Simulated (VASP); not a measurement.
Write the native input for VASP 6.6.1 that does the following.

```yaml
Task: single point
Functional: PBEsol
Potentials_or_basis: VASP PAW PBE potentials, release 64 (Ac, As)
Cutoff: 500 eV
k_mesh: 6 × 6 × 6
Occupations: tetrahedron
Spin: no spin polarisation
Dipole_correction: no
Further_INCAR_settings: ALGO = Normal; EDIFF = 1e-06; NBANDS = 15
```

The structure of AcAs lies in POSCAR:

```
AcAs
1.0
    0.0000000000      3.4789772010      3.4789772010
    3.4789772010      0.0000000000      3.4789772010
    3.4789772010      3.4789772010      0.0000000000
Ac As
1 1
Direct
    0.0000000000      0.0000000000      0.0000000000
    0.2500000000      0.2500000000      0.2500000000
```

These files were run (other wordings do the same):

INCAR

```
SYSTEM = AcAs
PREC = Accurate ; ENCUT = 500
EDIFF = 1E-6 ; ISMEAR = -5
SIGMA = 0.1 ; LREAL = .False.
LASPH = .True. ; NELM = 200
ALGO = Normal ; ISIF = 2
LWAVE = .False. ; LCHARG = .True.
GGA = PS ; LELF = .True.
LVHAR = .True. ; NBANDS = 15
GGA_COMPAT = .False. ; LMAXMIX = 6
```

KPOINTS

```
Automatic mesh
0
Gamma
  6 6 6
  0 0 0
```

Potentials or basis: VASP PAW PBE potentials, release 64 (Ac, As).

Run with:

```sh
$ cat potpaw_PBE.64/Ac/POTCAR potpaw_PBE.64/As/POTCAR > POTCAR
$ mpirun -np 1 vasp_std > vasp.out
```

Results of the run:

| Quantity | Value |
| --- | --- |
| Pressure | 0.1 GPa |
| Band gap on the k mesh | 1.00 eV (least direct gap 1.38 eV) |

Caveat: the PAW data sets were made with another functional, which shifts forces and pressure a little; spin-orbit coupling is left out, which moves the levels of the heavy elements.

Run time: 11 s on 1 thread of Intel(R) Xeon(R) 6975P-C (Granite Rapids) (shared host), peak memory 0.21 GiB.
